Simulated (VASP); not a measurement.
Wanted: the native input for a VASP 6.6.1 run.

* Task: single point
* Functional: LDA
* Potentials or basis: VASP PAW LDA potentials, release 64 (B, As_d)
* Cutoff: 560 eV
* k mesh: 6 × 6 × 6
* Occupations: gaussian, width 0.05 eV
* Spin: no spin polarisation
* Dipole correction: no
* Further INCAR settings: ALGO = Normal; EDIFF = 1e-06; NBANDS = 16

The structure of BAs lies in POSCAR:

```
BAs
1.0
    0.0000000000      2.3662960400      2.3662960400
    2.3662960400      0.0000000000      2.3662960400
    2.3662960400      2.3662960400      0.0000000000
B As
1 1
Direct
    0.0000000000      0.0000000000      0.0000000000
    0.2500000000      0.2500000000      0.2500000000
```

These files were run (other wordings do the same):

INCAR

```
SYSTEM = BAs
PREC = Accurate
ENCUT = 560
EDIFF = 1E-6
ISMEAR = 0
SIGMA = 0.05
LREAL = .FALSE.
LASPH = .TRUE.
NELM = 120
ALGO = Normal
ISIF = 2
LWAVE = .FALSE.
LCHARG = .FALSE.
GGA = CA
NBANDS = 16
GGA_COMPAT = .FALSE.
```

KPOINTS

```
regular mesh
0
G
  6 6 6
  0 0 0
```

Potentials or basis: VASP PAW LDA potentials, release 64 (B, As_d).

Command:

```bash
$ cat potpaw_LDA.64/B/POTCAR potpaw_LDA.64/As_d/POTCAR > POTCAR
$ mpirun -np 1 vasp_std > vasp.out
```

It gave:

```yaml
Pressure: 1.1 GPa
Band_gap_on_the_k_mesh: 1.21 eV (least direct gap 3.28 eV)
```

It took 6.4 s on 1 thread of AMD EPYC 7R13 Processor (Zen 3), with other jobs on the host, peak memory 0.11 GiB.
